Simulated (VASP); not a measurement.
Crystal: NaI.

```
I Na
1.0
    -2.21451    2.21451    8.36377
     2.21451   -2.21451    8.36377
     2.21451    2.21451   -8.36377
I Na
2 2
Direct
  0.00000 0.00000 0.00000
  0.75000 0.25000 0.50000
  0.50000 0.50000 0.00000
  0.25000 0.75000 0.50000
```

Base run:

| Quantity | Value |
| --- | --- |
| Program | VASP 6.6.1 |
| Functional | PBE |
| Dispersion | D2 |
| Potentials or basis | VASP PAW PBE potentials, release 64 (I, Na_pv) |
| Cutoff | 520 eV |
| k mesh | 6 × 6 × 6 |
| Occupations | gaussian, width 0.02 eV |
| Spin | no spin polarisation |

Its results: band gap on the k mesh 3.09 eV (least direct gap 3.13 eV); pressure -0.6 GPa.

Q: The run is repeated on the same cell with these changes: dispersion from D2 to TS. What comes out?

A: Band gap on the k mesh 3.09 eV (least direct gap 3.13 eV); pressure -1.2 GPa.

Caveats: spin-orbit coupling is left out, which moves the levels of the heavy elements.

A k mesh can miss the band edges.

Timing: of two timed runs behind this (inputs of 4 atoms), the shorter took 4.2 min of wall time and the longer 5 min, on one MPI rank of Intel Xeon Platinum 8488C (Sapphire Rapids). For example: PBE+D2 single point, 4.2 min. The hosts were shared with other jobs, which can slow a run.
